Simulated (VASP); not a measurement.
Wanted: the native input for a VASP 6.6.1 run.

```
Task                   : single point
Functional             : PBE
Potentials or basis    : VASP PAW PBE potentials, release 64 (Co, F)
Cutoff                 : 600 eV
k mesh                 : 4 × 4 × 2, shifted
Occupations            : fermi-dirac, width 0.15 eV
Spin                   : no spin polarisation
Dipole correction      : no
Further INCAR settings : ALGO = Normal; EDIFF = 1e-06; NBANDS = 15
```

The structure of CoF lies in POSCAR:

```
CoF
1.0
   -0.6074985024      0.8747443158      2.2768542437
    2.2239892674     -0.4599058957     -0.5887890002
    0.2784508124      3.5808732713     -1.6732124808
Co F
1 1
Direct
    0.6561150000      0.9495800000      0.2911730000
    0.8912180000      1.4534070000      0.6786520000
```

The input as run:

INCAR

```
SYSTEM = CoF
ALGO     = Normal         ! electronic algorithm
EDIFF    = 1E-6           ! SCF threshold, eV
ENCUT    = 600            ! plane-wave cutoff, eV
GGA      = PE             ! functional
GGA_COMPAT= .False.      
ISIF     = 2              ! what is computed and relaxed
ISMEAR   = -1             ! smearing method
LASPH    = .True.         ! aspherical terms in the spheres
LCHARG   = .True.         ! write CHGCAR
LELF     = .True.         ! ELF
LREAL    = .False.        ! projectors in reciprocal space
LVHAR    = .True.       
LWAVE    = .False.        ! write WAVECAR
NBANDS   = 15             ! bands
NELM     = 120            ! most SCF steps
PREC     = Accurate       ! precision mode
SIGMA    = 0.15           ! smearing width, eV
```

KPOINTS

```
Automatic mesh
0
Gamma
  4 4 2
  0.5 0.5 0.5
```

Potentials or basis: VASP PAW PBE potentials, release 64 (Co, F).

Run with:

```sh
$ cat potpaw_PBE.64/Co/POTCAR potpaw_PBE.64/F/POTCAR > POTCAR
$ mpirun -np 1 vasp_std > vasp.out
```

Results of the run:

```yaml
Pressure: 21.1 GPa
Largest_force: 1.323 eV/Å
Band_gap_on_the_k_mesh: zero (band 8 reaches 6.27 eV, above the bottom of band 9 at 6.02 eV)
```

Caveat: the k points lie up to 0.80 Å⁻¹ apart; the run has no spin polarisation; semilocal functionals often make such compounds metallic where correlation or magnetic order opens a gap, which also shifts bond lengths; forces of over 1 eV/Å act on the atoms, so gaps and moduli don't describe the material at rest.

Wall time 15 s on 1 thread of Intel Xeon 8259CL (shared host), peak memory 0.14 GiB.
